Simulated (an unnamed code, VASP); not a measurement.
# Two plane-wave programs on Si2Ge2Ir

```
Si Ge Ir
1.0
     3.79487    0.00000    0.00000
    -1.89744    3.28646    0.00000
     0.00000    0.00000    9.60416
Si Ge Ir
2 2 1
Direct
  0.66667 0.33333 0.50000
  0.33333 0.66667 0.50000
  0.33333 0.66667 0.24087
  0.33333 0.66667 0.75913
  0.33333 0.66667 0.00000
```

Alike in both runs: functional PBE; k mesh 6 × 6 × 2; occupations gaussian, width 0.2 eV; no spin polarisation.

The unnamed code relaxed the structure, and its values are those at the end. VASP's run is a single point on that final structure, the one shown.

```csv
,VASP,unnamed code
version,VASP 6.6.1,unnamed code
potentials or method,"VASP PAW PBE potentials, release 64 (Si, Ge_d, Ir_sv_GW)","scalar-relativistic, plane waves, PAW"
plane-wave cutoff (eV),560,420
valence electrons in the cell,53,53
```

|  | VASP | unnamed code | unnamed code less VASP |
| --- | --- | --- | --- |
| gap on the k mesh at the Fermi level (eV) | none | none | - |
| pressure (GPa) | 0.2 | 0.4 | +0.27 |
| rms of the force components (eV/Å) | 0.004 | 0.001 | -0.0029 |

A gap of «none» marks a metal or a gap that the smearing closes.

Spin-orbit coupling is off throughout.

Cost of the runs:

- unnamed code: 38 s of wall time on 1 thread of an Intel Xeon Platinum 8375C (Ice Lake), started by `dft run input.yaml --threads 1 --pin off --max-ram 2560MiB --backend cpu --events-out ev --progress --plain --runs-dir out`.

Each run was timed once on a shared host, so it is rough. The unnamed code's time covers its whole relaxation, of 9 steps. The unnamed code was a development build. These times show the scale of the cost.
